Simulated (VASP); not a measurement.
# TiH (P6_3/mmc) in VASP: further runs

Runs on TiH. Level: PBEsol. Tasks: relaxation of cell and atoms, single point.

Everything below comes from runs of VASP 6.6.1. Logs are shortened: lines on timing, memory, paths and dates and some standing lists are left out, and cuts for length are marked.

## 1. The cell of the first run

It takes space group P6_3/mmc (No. 194, hexagonal). The conventional cell has a = 2.878 Å, b = 2.878 Å, c = 5.263 Å, α = 90.00°, β = 90.00°, γ = 120.00°. Within 2.9 Å of Ti (site symmetry -3m) lie 6 H at 2.12 Å and 8 Ti at 2.63 to 2.88 Å. Within 2.9 Å of H (site symmetry -6m2) lie 6 Ti at 2.12 Å and 6 H at 2.88 Å.

## 2. Relaxation of cell and atoms, PBEsol

Contents of INCAR:

```
ALGO = Normal ; EDIFF = 1E-7
EDIFFG = -0.05 ; ENCUT = 500
GGA = PS ; GGA_COMPAT = F
IBRION = 2 ; ISIF = 3
ISMEAR = 1 ; LASPH = T
LCHARG = F ; LREAL = F
LWAVE = F ; NELM = 120
NELMIN = 4 ; NSW = 80
PREC = Accurate ; SIGMA = 0.1
```

Contents of KPOINTS:

```
k-points
0
Gamma
  5 5 3
```

Contents of POSCAR:

```
TiH
1.0
    2.8775820000      0.0000000000      0.0000000000
   -1.4387910000      2.4920591135      0.0000000000
    0.0000000000      0.0000000000      5.2632940000
Ti H
2 2
Direct
    0.0000000000      0.0000000000      0.0000000000
    0.0000000000      0.0000000000      0.5000000000
    0.6666670000      0.3333330000      0.7500000000
    0.3333330000      0.6666670000      0.2500000000
```

Potentials or basis: VASP PAW PBE potentials, release 64 (Ti_sv, H).

Started as:

```bash
cat potpaw_PBE.64/Ti_sv/POTCAR potpaw_PBE.64/H/POTCAR > POTCAR
mpirun -np 1 vasp_std > vasp.out
```

OUTCAR:

```text
EDIFF = 1E-7
   EDIFFG = -0.05
   ENCUT = 500
   GGA = PS
   IBRION = 2
   ISIF = 3
   ISMEAR = 1
   LASPH = T
   LREAL = F
   NELM = 120
   NELMIN = 4
   NSW = 80
   PREC = Accurate

 ion  position               nearest neighbor table
   1  0.000  0.000  0.000-   2 2.63   2 2.63
   2  0.000  0.000  0.500-   1 2.63   1 2.63
   3  0.667  0.333  0.750-
   4  0.333  0.667  0.250-

  LATTYP: Found a hexagonal cell.
 ALAT       =     2.8775820000
 C/A-ratio  =     1.8290682941

  Lattice vectors:

 A1 = (   2.8775820000,   0.0000000000,   0.0000000000)
 A2 = (  -1.4387910000,   2.4920591135,   0.0000000000)
 A3 = (   0.0000000000,   0.0000000000,   5.2632940000)

Analysis of symmetry for initial positions (statically):
=====================================================================
 Subroutine PRICEL returns:
 Original cell was already a primitive cell.

 Routine SETGRP: Setting up the symmetry group for a
 hexagonal supercell.

 Subroutine GETGRP returns: Found 24 space group operations
 (whereof 12 operations were pure point group operations)
 out of a pool of 24 trial point group operations.

The static configuration has the point symmetry D_3d.
 The point group associated with its full space group is D_6h.

Analysis of symmetry for dynamics (positions and initial velocities):
=====================================================================
 Subroutine PRICEL returns:
 Original cell was already a primitive cell.

 Routine SETGRP: Setting up the symmetry group for a
 hexagonal supercell.

 Subroutine GETGRP returns: Found 24 space group operations
 (whereof 12 operations were pure point group operations)
 out of a pool of 24 trial point group operations.

The dynamic configuration has the point symmetry D_3d.
 The point group associated with its full space group is D_6h.

 Subroutine INISYM returns: Found 24 space group operations
 (whereof 12 operations are pure point group operations),
 and found     1 'primitive' translations

----------------------------------------------------------------------------------------

                                     Primitive cell

  volume of cell :      37.7436

  direct lattice vectors                    reciprocal lattice vectors
     2.877582000  0.000000000  0.000000000     0.347513989  0.200637295  0.000000000
    -1.438791000  2.492059113  0.000000000     0.000000000  0.401274590  0.000000000
     0.000000000  0.000000000  5.263294000     0.000000000  0.000000000  0.189995087

  length of vectors
     2.877582000  2.877582000  5.263294000     0.401274590  0.401274590  0.189995087

  position of ions in fractional coordinates (direct lattice)
     0.000000000  0.000000000  0.000000000
     0.000000000  0.000000000  0.500000000
     0.666667000  0.333333000  0.750000000
     0.333333000  0.666667000  0.250000000

  ion indices of the primitive-cell ions
   primitive index   ion index
                 1           1
                 2           2
                 3           3
                 4           4

----------------------------------------------------------------------------------------

 KPOINTS: k-points

Automatic generation of k-mesh.
 Grid dimensions read from file:
 generate k-points for:    5    5    3

 Generating k-lattice:

[... 47 lines left out ...]
   LREAL  =      F    real-space projection
   EDIFFG = -.5E-01   stopping-criterion for IOM
   NSW    =     80    number of steps for IOM
   IBRION =      2    ionic relax: 0-MD 1-quasi-New 2-CG
   NFREE  =      1    steps in history (QN), initial steepest desc. (CG)
   ISIF   =      3    stress and relaxation
   ISYM   =      2    0-nonsym 1-usesym 2-fastsym
   POTIM  = 0.5000    time-step for ionic-motion
   TEBEG  =    0.0;   TEEND  =   0.0 temperature during run
   PSTRESS=    0.0 pullay stress
   NELECT =      26.0000    total number of electrons
   NUPDOWN=      -1.0000    fix difference up-down
   EMIN   =  10.00;   EMAX   =-10.00  energy-range for DOS
   EFERMI =   0.00;   METHOD = LEGACY
   ISMEAR =     1;   SIGMA  =   0.10  broadening in eV -4-tet -1-fermi 0-gaus
   EFERMI_NEDOS =   21; number of points for ismear=-14 and -15
   IALGO  =     38    algorithm
   IMIX   =      4    mixing-type and parameters
     AMIX     =   0.40;   BMIX     =  1.00
     AMIX_MAG =   1.60;   BMIX_MAG =  1.00
  volume/ion in A,a.u.               =       9.44        63.68
  Fermi-wavevector in a.u.,A,eV,Ry     =   1.445833  2.732228 28.442058  2.090432
  Thomas-Fermi vector in A             =   2.563970
   LORBIT       =      0    0 simple, 1 ext, 2 COOP (PROOUT), +10 PAW based schemes
   GGA     = PS    functional components
   LHFCALC =     F    Hartree Fock is set to
   AEXX    =    0.0000 exact exchange contribution
   IVDW    =     0    specifies the selected vdW correction
   LEPSILON=     F    determine dielectric tensor
   LRPA    =     F    only Hartree local field effects (RPA)
 conjugate gradient relaxation of ions
 non-spin polarized calculation
 Methfessel and Paxton  Order N= 1 SIGMA  =   0.10
  energy-cutoff  :      500.00
  volume of cell :       37.74
 maximum number of plane-waves:       964
 NGX is ok and might be reduce to    24

--------------------------------------- Ionic step        1  -------------------------------------------

 number of electron      25.9999992 magnetization

 Free energy of the ion-electron system (eV)
  ---------------------------------------------------
  ext. energy  EPLUGINS =         0.00000000
  ---------------------------------------------------
  free energy    TOTEN  =       -24.01040932 eV

  energy without entropy =      -24.00998119  energy(sigma->0) =      -24.01026661

------------------------ aborting loop because EDIFF is reached ----------------------------------------

  FORCE on cell =-STRESS in cart. coord.  units (eV):
  Direction    XX          YY          ZZ          XY          YZ          ZX
  --------------------------------------------------------------------------------------
  -------------------------------------------------------------------------------------
  Total       -0.6067157     -0.6067157     -2.2986417      0.0000000      0.0000000     -0.0000000
  in kB      -25.7544407    -25.7544407    -97.5749167      0.0000000      0.0000000     -0.0000000
  external PRESSURE =     -49.6945994 kB  Pullay stress =       0.0000000 kB

 VOLUME and BASIS-vectors are now :
 -----------------------------------------------------------------------------
  energy-cutoff  :      500.00
  volume of cell :       37.74
      direct lattice vectors                 reciprocal lattice vectors
     2.877582000  0.000000000  0.000000000     0.347513989  0.200637295  0.000000000
    -1.438791000  2.492059113  0.000000000     0.000000000  0.401274590  0.000000000
     0.000000000  0.000000000  5.263294000     0.000000000  0.000000000  0.189995087

 POSITION                                       TOTAL-FORCE (eV/Angst)
 -----------------------------------------------------------------------------------
      0.00000      0.00000      0.00000         0.000000      0.000000      0.000000
      0.00000      0.00000      2.63165         0.000000      0.000000      0.000000
      1.43879      0.83069      3.94747         0.000000      0.000000      0.000000
     -0.00000      1.66137      1.31582        -0.000000      0.000000     -0.000000
 -----------------------------------------------------------------------------------
    total drift:                                0.000000     -0.000000     -0.000000

  FREE ENERGIE OF THE ION-ELECTRON SYSTEM (eV)
  ---------------------------------------------------
  free  energy   TOTEN  =       -24.0104093186 eV

  energy  without entropy=      -24.0099811928  energy(sigma->0) =      -24.01026661

--------------------------------------- Ionic step        2  -------------------------------------------

 number of electron      26.0000013 magnetization

 Free energy of the ion-electron system (eV)
  ---------------------------------------------------
  ext. energy  EPLUGINS =         0.00000000
  ---------------------------------------------------
  free energy    TOTEN  =       -24.04738784 eV

  energy without entropy =      -24.04855213  energy(sigma->0) =      -24.04777593

 E-fermi :   8.8363     XC(G=0): -12.0388

 val. band max:        8.8006363086   @ k =   0.4000   0.2000   0.3333
 cond. band min:       8.9577880397   @ k =   0.2000   0.2000   0.0000
 fundamental gap:      0.1571517312
 Fermi energy:         8.8362617885

 k-point     1 :       0.0000    0.0000    0.0000
  band No.  band energies     occupation
      1     -47.5413      2.00000
      2     -47.3622      2.00000
      3     -24.3953      2.00000
      4     -23.6059      2.00000
      5     -23.6059      2.00000
      6     -23.4935      2.00000
[... 177 lines left out ...]
      4     -24.0742      2.00000
      5     -23.9637      2.00000
      6     -23.8770      2.00000
[... 9 lines left out ...]
     16      10.7639     -0.00000
     17      10.8900      0.00000

------------------------ aborting loop because EDIFF is reached ----------------------------------------

  FORCE on cell =-STRESS in cart. coord.  units (eV):
  Direction    XX          YY          ZZ          XY          YZ          ZX
  --------------------------------------------------------------------------------------
  -------------------------------------------------------------------------------------
  Total        0.1921974      0.1921974     -0.0115261      0.0000000      0.0000000     -0.0000000
  in kB        8.5153730      8.5153730     -0.5106684      0.0000000      0.0000000     -0.0000000
  external PRESSURE =       5.5066925 kB  Pullay stress =       0.0000000 kB

 VOLUME and BASIS-vectors are now :
 -----------------------------------------------------------------------------
  energy-cutoff  :      500.00
  volume of cell :       36.16
      direct lattice vectors                 reciprocal lattice vectors
     2.856525600  0.000000000 -0.000000000     0.350075630  0.202116259 -0.000000000
    -1.428262800  2.473823736  0.000000000     0.000000000  0.404232519  0.000000000
     0.000000000  0.000000000  5.117378941     0.000000000  0.000000000  0.195412537

 POSITION                                       TOTAL-FORCE (eV/Angst)
 -----------------------------------------------------------------------------------
      0.00000      0.00000      0.00000        -0.000000      0.000000     -0.000000
      0.00000      0.00000      2.55869        -0.000000      0.000000     -0.000000
      1.42826      0.82461      3.83803         0.000000      0.000000      0.000000
     -0.00000      1.64922      1.27934         0.000000     -0.000000     -0.000000
 -----------------------------------------------------------------------------------
    total drift:                                0.000000     -0.000000     -0.000000

  FREE ENERGIE OF THE ION-ELECTRON SYSTEM (eV)
  ---------------------------------------------------
  free  energy   TOTEN  =       -24.0473878356 eV

  energy  without entropy=      -24.0485521305  energy(sigma->0) =      -24.04777593

 reached required accuracy - stopping structural energy minimisation
```

Wall time 14 s (1 thread of Intel Xeon 8481C, shared host); peak memory 0.16 GiB.

Results:

```
Free energy                           : -24.0474 eV
Relaxed volume                        : 9.04 Å³/atom
Relaxed cell                          : a = 2.857 Å, b = 2.857 Å, c = 5.117 Å, α = 90.00°, β = 90.00°, γ = 120.00°
Space group after relaxing (to 0.1 Å) : P6_3/mmc (No. 194)
Energy gained by relaxing             : 9.2 meV/atom
Ionic steps                           : 2
Pressure after relaxing               : 0.6 GPa
Band gap on the k mesh                : zero (bands 13 and 14 overlap by 1.01 eV)
```

Step by step:
```tsv
step	energy change (eV)	largest force (eV/Å)	pressure (GPa)	volume (Å³)
1	0.0000	0.0000	-4.97	37.74
2	-0.0370	0.0000	0.55	36.16
```

Final structure:
```
Ti H
1.0
     2.85653    0.00000    0.00000
    -1.42826    2.47382    0.00000
     0.00000    0.00000    5.11738
Ti H
2 2
Cartesian
  0.0000 0.0000 0.0000
  0.0000 0.0000 2.5587
  1.4283 0.8246 3.8380
  0.0000 1.6492 1.2793
```

Caveat: the k points lie up to 0.51 Å⁻¹ apart in the final cell, too coarse for converged energies and pressures of a metal; the PAW data sets were made with another functional, which shifts forces and pressure a little.

## 3. Single point, PBEsol

This run uses another cell than the first one, of 9.09 Å³/atom.

Contents of INCAR:

```
SYSTEM = TiH
PREC     = Accurate       ! precision mode
ENCUT    = 500            ! plane-wave cutoff, eV
EDIFF    = 1E-6           ! SCF threshold, eV
ISMEAR   = 1              ! smearing method
SIGMA    = 0.1            ! smearing width, eV
LREAL    = .False.        ! projectors in reciprocal space
LASPH    = .True.         ! aspherical terms in the spheres
NELM     = 120            ! most SCF steps
ALGO     = Normal         ! electronic algorithm
ISIF     = 2              ! what is computed and relaxed
LWAVE    = .False.        ! write WAVECAR
LCHARG   = .False.        ! write CHGCAR
GGA      = PS             ! functional
NBANDS   = 21             ! bands
GGA_COMPAT= .False.
```

Contents of KPOINTS:

```
regular mesh
0
Gamma
  5 5 3
  0 0 0
```

Contents of POSCAR:

```
TiH
1.0
    2.8646687643      0.0000000000      0.0000000000
   -1.4323343822      2.4808759233      0.0000000000
    0.0000000000      0.0000000000      5.1161714156
Ti H
2 2
Direct
    0.0000000000      0.0000000000      0.0000000000
    0.0000000000      0.0000000000      0.5000000000
    0.6666666667      0.3333333333      0.7500000000
    0.3333333333      0.6666666667      0.2500000000
```

Potentials or basis: VASP PAW PBE potentials, release 64 (Ti_sv, H).

Started as:

```bash
cat potpaw_PBE.64/Ti_sv/POTCAR potpaw_PBE.64/H/POTCAR > POTCAR
mpirun -np 1 vasp_std > vasp.out
```

Wall time 14 s (1 thread of Intel Xeon 8481C, shared host); peak memory 0.15 GiB.

Results (log left out):

```yaml
Free_energy: -24.0463 eV
Pressure: -0.2 GPa
Band_gap_on_the_k_mesh: zero (bands 13 and 14 overlap by 0.99 eV)
```

Levels at points of the mesh, in eV from the Fermi level:
```tsv
k point	band 11	band 12	band 13	band 14	band 15	band 16
(0.00, 0.00, 0.00)	-2.61	-1.52	0.47	0.47	1.30	1.30
```

Caveat: the k points lie up to 0.51 Å⁻¹ apart, too coarse for converged energies and pressures of a metal; the PAW data sets were made with another functional, which shifts forces and pressure a little.

The gap in the log of VASP goes by the Fermi energy; the results here count the filled bands.